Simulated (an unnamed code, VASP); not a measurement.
# Two plane-wave programs on BaCaTe2

```xyz
4
Lattice="2.3777 1.3728 7.7775 -2.3777 1.3728 7.7775 0.0000 -2.7455 7.7775" Properties=species:S:1:pos:R:3 pbc="T T T"
Ca    2.3777    1.3728    7.7775
Ba    0.0000    0.0000   11.6662
Te    0.0000    0.0000    6.0295
Te    0.0000    0.0000   17.3029
```

Alike in both runs: task single point; functional PBE; k mesh 6 × 6 × 6; no spin polarisation.

|  | VASP | unnamed code |
| --- | --- | --- |
| version | VASP 6.6.1 | unnamed code |
| potentials or method | VASP PAW PBE potentials, release 64 (Ca_sv, Ba_sv, Te) | plane waves, PAW |
| plane-wave cutoff (eV) | 520 | 420 |
| occupations | gaussian, width 0.01 eV | fixed |
| valence electrons in the cell | 32 | 52 |

The unnamed code gave:

| Quantity | Value |
| --- | --- |
| gap on the k mesh at the Fermi level (eV) | 1.49 |
| pressure (GPa) | 0.0 |
| rms of the force components (eV/Å) | 0.000 |

Q: What did VASP give for the same quantities?

A: gap on the k mesh at the Fermi level (eV): 1.44; pressure (GPa): 0.2; rms of the force components (eV/Å): 0.017.

Atom by atom the forces differ by 0.017 eV/Å (rms over components). VASP's potentials hold 32 valence electrons a cell and the unnamed code's 52, so a difference there can come from the potentials and not from the codes.

Spin-orbit coupling is off throughout.

How long it took:

- unnamed code: 10 s of wall time on 2 threads of an Arm Neoverse N1, started by `dft run input.yaml --threads 2 --pin off --max-ram 2764MiB --backend cpu --events-out ev --progress --plain --runs-dir out`.

Each time is that of a single run on a shared host, so it is rough. A run may also have computed things that aren't shown. The unnamed code was a development build. These times show the scale of the cost.
